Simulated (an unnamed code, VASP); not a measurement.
## Ta6H in VASP and in the unnamed code

```
Ta H
1.0
     5.72020    0.00000    0.00000
    -1.90673    5.39306    0.00000
     0.00000    0.00000   22.67053
Ta H
12 2
Direct
  0.25000 0.25000 0.35288
  0.25000 0.75000 0.35288
  0.75000 0.25000 0.35288
  0.75000 0.75000 0.35288
  0.50000 0.50000 0.45589
  0.50000 0.00000 0.45589
  0.00000 0.50000 0.45589
  0.00000 0.00000 0.45589
  0.75000 0.75000 0.55890
  0.75000 0.25000 0.55890
  0.25000 0.75000 0.55890
  0.25000 0.25000 0.55890
  0.91667 0.58333 0.65506
  0.04410 0.57332 0.65506
```

Alike in both runs: task single point; functional PBE; k mesh 5 × 5 × 1; occupations fermi-dirac, width 0.05 eV; no spin polarisation.

|  | VASP | unnamed code |
| --- | --- | --- |
| version | VASP 6.6.1 | unnamed code |
| potentials or method | VASP PAW PBE potentials, release 64 (Ta_pv, H) | unnamed-code PAW |
| plane-wave cutoff (eV) | 520 | 420 |
| valence electrons in the cell | 134 | 158 |

```csv
,VASP,unnamed code,unnamed code less VASP
gap on the k mesh at the Fermi level (eV),none,none,-
rms of the force components (eV/Å),0.265,0.268,+0.0027
```

Atom by atom the forces differ by 0.003 eV/Å (rms over components). A gap of «none» marks a metal or a gap that the smearing closes. VASP's potentials hold 134 valence electrons a cell and the unnamed code's 158, so a difference there can come from the potentials and not from the codes.

Neither program's run includes spin-orbit coupling.

Time and hardware:

|  | VASP | unnamed code |
| --- | --- | --- |
| wall time | not given | 32 s |
| run on | 1 core | 4 threads |
| processor | Intel Xeon 6975P-C (Granite Rapids) | Arm Neoverse V1 |
| launch command | `mpirun -np 1 vasp_std > vasp.out` | `dft run input.yaml --threads 4 --pin off --max-ram 11264MiB --backend cpu --events-out ev --progress --plain --runs-dir out` |

Each run was timed once on a shared host, so it is rough. A run may also have computed things that aren't shown. The unnamed code was a development build. These times show the scale of the cost.
